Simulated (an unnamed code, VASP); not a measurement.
# Two plane-wave programs on Pb

```xyz
1
Lattice="-0.0495 2.4750 2.4750 2.4750 -0.0495 2.4750 2.4255 2.4255 0.0000" Properties=species:S:1:pos:R:3 pbc="T T T"
Pb    0.0000    0.0000    0.0000
```

Alike in both runs: functional PBEsol; k mesh 8 × 8 × 8; occupations fermi-dirac, width 0.05 eV; no spin polarisation.

|  | VASP | unnamed code |
| --- | --- | --- |
| version | VASP 6.6.1 | unnamed code |
| potentials or method | VASP PAW PBE potentials, release 64 (Pb_d) | unnamed-code PAW |
| plane-wave cutoff (eV) | 500 | 420 |
| valence electrons in the cell | 14 | 14 |
| task | single point | band structure |

```csv
,VASP,unnamed code,unnamed code less VASP
gap on the k mesh at the Fermi level (eV),none,none,-
pressure (GPa),-0.4,-0.3,+0.08
"traceless stress, the component that is largest in VASP (GPa)",0.87,0.86,-0.011
```

VASP's potentials were made for PBE, not for PBEsol. A gap of «none» marks a metal or a gap that the smearing closes. With one functional, cell and mesh, what is left measures potentials, basis and numerics.

Neither program's run includes spin-orbit coupling.

Time and hardware:

- unnamed code: 1.8 s of wall time on 2 threads of an Intel Xeon Platinum 8488C (Sapphire Rapids), started by `dft run input.yaml --threads 2 --pin off --max-ram 5632MiB --backend cpu --events-out ev --progress --plain --runs-dir out`.

Each time is that of a single run on a shared host, so it is rough. A run may also have computed things that aren't shown. The unnamed code was a development build. These times show the scale of the cost.
